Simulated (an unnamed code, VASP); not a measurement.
One calculation of Ga, two programs

The input INCAR:

```
SYSTEM = Ga
ALGO     = Normal         ! electronic algorithm
EDIFF    = 1E-6           ! SCF threshold, eV
ENCUT    = 520            ! plane-wave cutoff, eV
GGA      = PS             ! functional
ISIF     = 2              ! what is computed and relaxed
ISMEAR   = -1             ! smearing method
LASPH    = .TRUE.         ! aspherical terms in the spheres
LCHARG   = .FALSE.        ! write CHGCAR
LREAL    = .FALSE.        ! projectors in reciprocal space
LWAVE    = .FALSE.        ! write WAVECAR
NBANDS   = 34             ! bands
NELM     = 60             ! most SCF steps
PREC     = Accurate       ! precision mode
SIGMA    = 0.05           ! smearing width, eV
```

File KPOINTS:

```
k-points
0
G
  9 9 8
  0 0 0
```

File POSCAR:

```
Ga
1.0
    2.2248685607     -3.7707396132      0.0000000000
    2.2248685607      3.7707396132      0.0000000000
    0.0000000000      0.0000000000      4.4556560304
Ga
4
Direct
    0.1525000000      0.8475000000      0.0785000000
    0.6525000000      0.3475000000      0.4215000000
    0.8475000000      0.1525000000      0.9215000000
    0.3475000000      0.6525000000      0.5785000000
```

Input for the unnamed code:

```yaml
crystal:
  lattice:
    - [2.2248685607, -3.7707396132, 0.0]
    - [2.2248685607, 3.7707396132, 0.0]
    - [0.0, 0.0, 4.4556560304]
  atoms:
    - { symbol: Ga, position: [0.1525, 0.8475, 0.0785] }
    - { symbol: Ga, position: [0.6525, 0.3475, 0.4215] }
    - { symbol: Ga, position: [0.8475, 0.1525, 0.9215] }
    - { symbol: Ga, position: [0.3475, 0.6525, 0.5785] }
kpoints:
  mp_grid: { grid: [9, 9, 8] }
  band_path:
    path:
      - [0.0, 0.0, 0.0]
      - [-0.5, 0.5, 0.0]
      - [-0.337035342, 0.662964658, 0.0]
      - [0.337035342, 0.337035342, 0.0]
      - [0.0, 0.0, 0.0]
      - [0.0, 0.0, 0.5]
      - [0.337035342, 0.337035342, 0.5]
      - [-0.337035342, 0.662964658, 0.5]
      - [-0.5, 0.5, 0.5]
    npoints: 5
scf:
  occupations: { method: fermi_dirac, width: 0.05 }
hamiltonian:
  xc: pbesol
  pseudopotentials: { kind: all_electron, lapw: { basis_error: 0.001 } }
output:
  forces: true
  stress: true
  eigenvalues: true
```

Change from the starting cell: volume scaled by 0.96.

Alike in both runs: task single point; functional PBEsol; k mesh 9 × 9 × 8; occupations fermi-dirac, width 0.05 eV; no spin polarisation.

|  | VASP | unnamed code |
| --- | --- | --- |
| version | VASP 6.6.1 | unnamed code |
| potentials or method | VASP PAW PBE potentials, release 64 (Ga_d), cutoff 520 eV | all-electron LAPW, scalar-relativistic |

VASP gave:

* pressure (GPa): 1.3
* traceless stress, the component that is largest in VASP (GPa): 1.91
* rms of the force components (eV/Å): 0.267

Question: What did the unnamed code give for the same quantities?

Answer: Pressure (GPa): 1.3; traceless stress, the component that is largest in VASP (GPa): 1.92; rms of the force components (eV/Å): 0.270.

VASP's potentials were made for PBE, not for PBEsol. Atom by atom the forces differ by 0.003 eV/Å (rms over components). The unnamed code ran all-electron here, and VASP with PAW potentials.

Run times:

- unnamed code: 104 s of wall time on 1 thread of an Intel Xeon Platinum 8375C (Ice Lake), started by `dft run input.yaml --threads 1 --pin off --max-ram 6144MiB --backend cpu --events-out ev --progress --plain --runs-dir out`.

Each run was timed once on a shared host, so it is rough. A run may also have computed things that aren't shown. The unnamed code was a development build.
